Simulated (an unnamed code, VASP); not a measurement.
**TiO2 in VASP and in the unnamed code**

Contents of POSCAR:

```
TiO2
1.0
    4.6001622756      0.0000000000      0.0000000000
    0.0000000000      4.6001622756      0.0000000000
    0.0000000000      0.0000000000      2.9510772284
Ti O
2 4
Direct
    0.0000000000      0.0000000000      0.0000000000
    0.5000000000      0.5000000000      0.5000000000
    0.3043388831      0.3043388831      0.0000000000
    0.8043388831      0.1956611169      0.5000000000
    0.1956611169      0.8043388831      0.5000000000
    0.6956611169      0.6956611169      0.0000000000
```

File INCAR.step1:

```
ALGO = Normal
EDIFF = 1E-5
ENCUT = 520
GGA = PE
ISIF = 2
ISMEAR = 0
KPAR = 2
LASPH = True
LCHARG = False
LREAL = False
LWAVE = True
NBANDS = 33
NELM = 60
PREC = Accurate
SIGMA = 0.05
```

File INCAR.step2:

```
AEXX = 0.15
ALGO = Normal
EDIFF = 1E-6
ENCUT = 520
GGA = PE
HFSCREEN = 0.5
ISIF = 2
ISMEAR = 0
ISTART = 1
KPAR = 2
LASPH = True
LCHARG = False
LHFCALC = True
LREAL = False
LWAVE = False
NBANDS = 33
NELM = 60
PREC = Accurate
PRECFOCK = Fast
SIGMA = 0.05
```

KPOINTS

```
k-points
0
Gamma
  4 4 4
```

Input for the unnamed code:

```yaml
crystal:
  lattice:
    - [4.6001622756, 0.0, 0.0]
    - [0.0, 4.6001622756, 0.0]
    - [0.0, 0.0, 2.9510772284]
  atoms:
    - { symbol: Ti, position: [0.0, 0.0, 0.0] }
    - { symbol: Ti, position: [0.5, 0.5, 0.5] }
    - { symbol: O, position: [0.3043388831, 0.3043388831, 0.0] }
    - { symbol: O, position: [0.8043388831, 0.1956611169, 0.5] }
    - { symbol: O, position: [0.1956611169, 0.8043388831, 0.5] }
    - { symbol: O, position: [0.6956611169, 0.6956611169, 0.0] }
basis:
  ecutwfc: 420
  ecutrho_ratio: 4
kpoints:
  mp_grid: { grid: [4, 4, 4] }
hamiltonian:
  xc: { preset: hse06, exx: { coeff: 0.15, omega: 0.5 } }
scf:
  occupations: { method: gaussian, width: 0.05 }
  n_extra_bands: 15
output:
  forces: true
  stress: true
  eigenvalues: true
  populations: true
  dos: { projected: true, de: 0.02 }
  write_density: true
  write_potential: true
  elf: true
  volumetric_format: npy
```

Alike in both runs: task single point; functional PBE-based screened hybrid with a share of 0.15 of exact exchange and HFSCREEN = 0.5; k mesh 4 × 4 × 4; occupations gaussian, width 0.05 eV; no spin polarisation.

```csv
,VASP,unnamed code
version,VASP 6.6.1,unnamed code
potentials or method,"VASP PAW PBE potentials, release 64 (Ti_sv, O)","scalar-relativistic, plane waves, PAW"
plane-wave cutoff (eV),520,420
valence electrons in the cell,48,48
```

```tsv
	VASP	unnamed code	unnamed code less VASP
gap on the k mesh at the Fermi level (eV)	2.33	2.36	+0.028
least direct gap on the mesh (eV)	2.33	2.36	+0.028
pressure (GPa)	1.7	1.0	-0.66
traceless stress, the component that is largest in VASP (GPa)	0.48	0.29	-0.194
rms of the force components (eV/Å)	0.027	0.041	+0.0137
```

VASP's potentials were made for PBE, not for PBE-based screened hybrid. Atom by atom the forces differ by 0.014 eV/Å (rms over components). The unnamed code's warnings: stress exchange threshold loose, stress scf threshold loose.

The k mesh is coarse, so the values compare programs but aren't converged.

Time and hardware:

|  | VASP | unnamed code |
| --- | --- | --- |
| wall time | not given | 14 s |
| run on | 2 cores (one MPI rank each) | 4 threads |
| processor | AMD EPYC 7R13 (Zen 3) | Arm Neoverse V2 |
| launch command | `mpirun -np 2 vasp_std > vasp.out` | `dft run input.yaml --threads 4 --pin off --max-ram 8192MiB --backend cpu --events-out ev --progress --plain --runs-dir out` |

Each time is that of a single run on a shared host, so it is rough. A run may also have computed things that aren't shown. The unnamed code was a development build.
